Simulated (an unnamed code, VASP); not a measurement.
# TiSi: VASP beside the unnamed code

```xyz
2
Lattice="1.7889 -2.0859 0.0000 1.7889 2.0859 0.0000 0.0000 0.0000 3.8610" Properties=species:S:1:pos:R:3 pbc="T T T"
Ti    1.7889    0.0000    0.0000
Si    0.0000    0.0000    1.9305
```

Change from the starting cell: strain -0.015 along x and y, +0.015 along z, atoms carried along.

Alike in both runs: task single point; functional PBEsol; k mesh 18 × 18 × 12; occupations gaussian, width 0.15 eV; no spin polarisation.

|  | VASP | unnamed code |
| --- | --- | --- |
| version | VASP 6.6.1 | unnamed code |
| potentials or method | VASP PAW PBE potentials, release 64 (Ti_sv, Si) | scalar-relativistic, plane waves, PAW |
| plane-wave cutoff (eV) | 520 | 420 |
| valence electrons in the cell | 16 | 16 |

VASP gave:

```
gap on the k mesh at the Fermi level (eV)                     : none
pressure (GPa)                                                : -2.8
traceless stress, the component that is largest in VASP (GPa) : -1.80
```

**Question.** Which values does the unnamed code return?

**Answer.** gap on the k mesh at the Fermi level (eV): none; pressure (GPa): -2.8; traceless stress, the component that is largest in VASP (GPa): -1.87.

VASP's potentials were made for PBE, not for PBEsol. A gap of «none» marks a metal or a gap that the smearing closes.

How long it took:

- unnamed code: 5.9 s of wall time on 1 thread of an Intel Xeon 6975P-C (Granite Rapids), started by `dft run input.yaml --threads 1 --pin off --max-ram 2560MiB --backend cpu --events-out ev --progress --plain --runs-dir out`.

Each time is that of a single run on a host shared with other jobs, which can slow it. A time includes anything else that the run computed. The unnamed code was a development build. These times show the scale of the cost.
